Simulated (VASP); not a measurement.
# TaIO: single point with LDA

TaIO:

```
O Ta I
1.0
     3.62196    0.05539   -0.01706
     0.05539    3.44899   -0.03195
    -0.03871   -0.07251    8.50066
O Ta I
2 2 2
Direct
  0.04638 0.02366 0.98714
  0.58866 0.47177 0.98054
  0.96039 0.60446 0.12102
  0.44638 0.02887 0.86879
  0.01197 0.50520 0.66740
  0.48044 0.97701 0.31831
```

```yaml
Program: VASP 6.6.1
Task: single point
Functional: LDA
Potentials_or_basis: VASP PAW LDA potentials, release 64 (O, Ta_pv, I)
Cutoff: 520 eV
k_mesh: 4 × 4 × 2
Occupations: gaussian, width 0.1 eV
Spin: no spin polarisation
```

* Pressure: 18.5 GPa
* Largest force: 7.105 eV/Å
* Band gap on the k mesh: zero (bands 24 and 25 overlap by 0.12 eV)

Forces in eV/Å, atoms in the order of the input:
```
O   -2.807  0.724  1.370
O   -2.798  2.199 -0.567
Ta   1.037 -1.499  3.976
Ta   4.700 -2.166 -4.869
I   -0.120  0.127 -0.287
I   -0.011  0.616  0.377
```

Stress tensor (GPa, compression positive):
```
18.61  8.00 -5.01
 8.00 17.94  2.11
-5.01  2.11 19.08
```

Levels at points of the mesh, in eV from the Fermi level:
```csv
k point,band 20,band 21,band 22,band 23,band 24,band 25,band 26,band 27,band 28,band 29
"(0.00, 0.00, 0.00)",-3.26,-3.01,-2.44,-0.78,-0.43,-0.09,0.54,0.89,1.29,1.90
"(0.50, 0.00, 0.00)",-4.69,-2.51,-2.24,-0.71,-0.02,0.59,0.72,1.04,1.48,2.52
"(0.00, 0.50, 0.00)",-4.68,-3.16,-2.85,-0.72,-0.24,0.71,0.91,1.23,1.57,2.12
"(0.50, 0.50, 0.00)",-5.17,-4.40,-4.18,-0.85,-0.37,0.06,0.45,1.12,1.44,1.82
"(0.00, 0.00, 0.50)",-3.33,-2.88,-2.65,-0.65,-0.57,-0.02,0.46,0.86,1.17,1.91
"(0.50, 0.00, 0.50)",-4.56,-2.49,-2.18,-0.60,0.03,0.40,0.61,1.09,1.40,2.04
"(0.00, 0.50, 0.50)",-4.57,-3.10,-2.72,-0.72,-0.27,0.54,0.78,1.17,1.59,1.81
"(0.50, 0.50, 0.50)",-5.08,-4.39,-4.13,-0.76,-0.59,0.31,0.48,0.77,1.05,1.65
```

Run time: 83 s on 1 thread of Intel(R) Xeon(R) Processor (Emerald Rapids), with other jobs on the host, peak memory 0.22 GiB.

Caveat: the k points lie up to 0.46 Å⁻¹ apart; spin-orbit coupling is left out, which moves the levels of the heavy elements; forces of over 1 eV/Å act on the atoms, so gaps and moduli don't describe the material at rest.
